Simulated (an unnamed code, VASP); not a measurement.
TiCo3: VASP beside the unnamed code

POSCAR

```
TiCo3
1.0
    3.6591064345      0.0754268660     -0.0052925882
    0.0754268660      3.6456468905     -0.0024109302
   -0.0052925882     -0.0024109302      3.5996722567
Ti Co
1 3
Direct
    0.0075993681     -0.0237615617     -0.0192210298
    0.0298564329      0.4917147949      0.5033253057
    0.4901663622      0.0268329772      0.5525157989
    0.4890078737      0.5601020124      0.0495260390
```

INCAR.step1

```
  PREC = Accurate
  ENCUT = 520
  ISMEAR = 0
  SIGMA = 0.1
  LREAL = False
  LASPH = True
  NELM = 150
  ISPIN = 2
  MAGMOM = -0.63 1.55 1.46 1.47
  LMAXMIX = 4
  NBANDS = 32
  GGA = PE
  ALGO = Normal
  EDIFF = 1E-4
  LWAVE = True
  LCHARG = False
```

The input INCAR.step2:

```
  PREC = Accurate
  ENCUT = 520
  EDIFF = 1E-6
  ISMEAR = 0
  SIGMA = 0.1
  LREAL = False
  LASPH = True
  NELM = 150
  ALGO = Normal
  ISIF = 2
  LWAVE = False
  LCHARG = True
  ISPIN = 2
  MAGMOM = -0.63 1.55 1.46 1.47
  LORBIT = 11
  LMAXMIX = 4
  METAGGA = R2SCAN
  LMIXTAU = True
  LELF = True
  LVHAR = True
  NBANDS = 32
  ISTART = 1
```

File KPOINTS:

```
Automatic mesh
0
Gamma
  4 4 4
```

Input for the unnamed code:

```yaml
crystal:
  lattice:
    - [3.6591064345, 0.075426866, -0.0052925882]
    - [0.075426866, 3.6456468905, -0.0024109302]
    - [-0.0052925882, -0.0024109302, 3.5996722567]
  atoms:
    - { symbol: Ti, position: [0.0075993681, -0.0237615617, -0.0192210298], spin: -0.63 }
    - { symbol: Co, position: [0.0298564329, 0.4917147949, 0.5033253057], spin: 1.55 }
    - { symbol: Co, position: [0.4901663622, 0.0268329772, 0.5525157989], spin: 1.46 }
    - { symbol: Co, position: [0.4890078737, 0.5601020124, 0.049526039], spin: 1.47 }
basis:
  ecutwfc: 500
kpoints:
  mp_grid: { grid: [4, 4, 4] }
hamiltonian:
  xc: r2scan
scf:
  occupations: { method: gaussian, width: 0.1 }
output:
  forces: true
  stress: true
  eigenvalues: true
  populations: true
magnetization:
  spin_polarized: true
```

Change from the starting cell: kmesh displaced: [4, 4, 4] Gamma-centred.

Alike in both runs: task single point; functional r2SCAN; k mesh 4 × 4 × 4; occupations gaussian, width 0.1 eV; collinear spin.

```csv
,VASP,unnamed code
version,VASP 6.6.1,unnamed code
potentials or method,"VASP PAW PBE potentials, release 64 (Ti_sv, Co), cutoff 520 eV","scalar-relativistic, plane waves, PAW"
valence electrons in the cell,39,63
```

|  | VASP | unnamed code | unnamed code less VASP |
| --- | --- | --- | --- |
| gap on the k mesh at the Fermi level (eV) | none | none | - |
| pressure (GPa) | -1.0 | -1.3 | -0.34 |
| traceless stress, the component that is largest in VASP (GPa) | -5.59 | -5.57 | +0.025 |
| rms of the force components (eV/Å) | 1.024 | 1.016 | -0.0078 |
| net moment per atom (μB) | 0.74 | 0.74 | +0.002 |
| size of the moment on the site where the two differ most (μB) | 0.67 | 0.54 | -0.132 |

VASP's potentials were made for PBE, not for r2SCAN. Site moments also hang on the region over which each program counts them. Atom by atom the forces differ by 0.020 eV/Å (rms over components). A gap of «none» marks a metal or a gap that the smearing closes. VASP's potentials hold 39 valence electrons a cell and the unnamed code's 63, so a difference there can come from the potentials and not from the codes. The unnamed code's warnings: stability check not made.

The k mesh is coarse, so the values compare programs but aren't converged.

Run times:

- unnamed code: 58 s of wall time on 1 thread of a virtual AMD Turin (Zen 5), started by `dft run input.yaml --threads 1 --pin off --max-ram 2560MiB --backend cpu --events-out ev --progress --plain --runs-dir out`.

Each run was timed once on a shared host, so it is rough. A time includes anything else that the run computed. The unnamed code was a development build. These times show the scale of the cost.
